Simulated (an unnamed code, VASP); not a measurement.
# NaCrF3 in VASP and in the unnamed code

```
Cr F Na
1.0
     4.21035    0.00000    0.00000
     0.00000    4.21035    0.00000
     0.00000    0.00000    4.21035
Cr F Na
1 3 1
Direct
  0.00000 0.00000 0.00000
  0.50000 0.00000 0.00000
  0.00000 0.50000 0.00000
  0.00000 0.00000 0.50000
  0.50000 0.50000 0.50000
```

Alike in both runs: functional r2SCAN; k mesh 6 × 6 × 6; occupations gaussian, width 0.0172 eV; collinear spin.

The unnamed code relaxed the structure, and its values are those at the end. VASP's run is a single point on that final structure, the one shown.

|  | VASP | unnamed code |
| --- | --- | --- |
| version | VASP 6.6.1 | unnamed code |
| potentials or method | VASP PAW PBE potentials, release 64 (Cr_pv, F, Na_pv) | PAW plane waves |
| plane-wave cutoff (eV) | 520 | 500 |
| valence electrons in the cell | 40 | 44 |

The unnamed code gave:

```
pressure (GPa)                                                : -6.0
net moment per atom (μB)                                      : 0.80
size of the moment on the site where the two differ most (μB) : 3.29
```

What did VASP give for the same quantities?

Pressure (GPa): -6.0; net moment per atom (μB): 0.80; size of the moment on the site where the two differ most (μB): 3.76.

VASP's potentials were made for PBE, not for r2SCAN. Site moments also hang on the region over which each program counts them. VASP's potentials hold 40 valence electrons a cell and the unnamed code's 44, so a difference there can come from the potentials and not from the codes. The unnamed code's warnings: stress scf threshold loose.
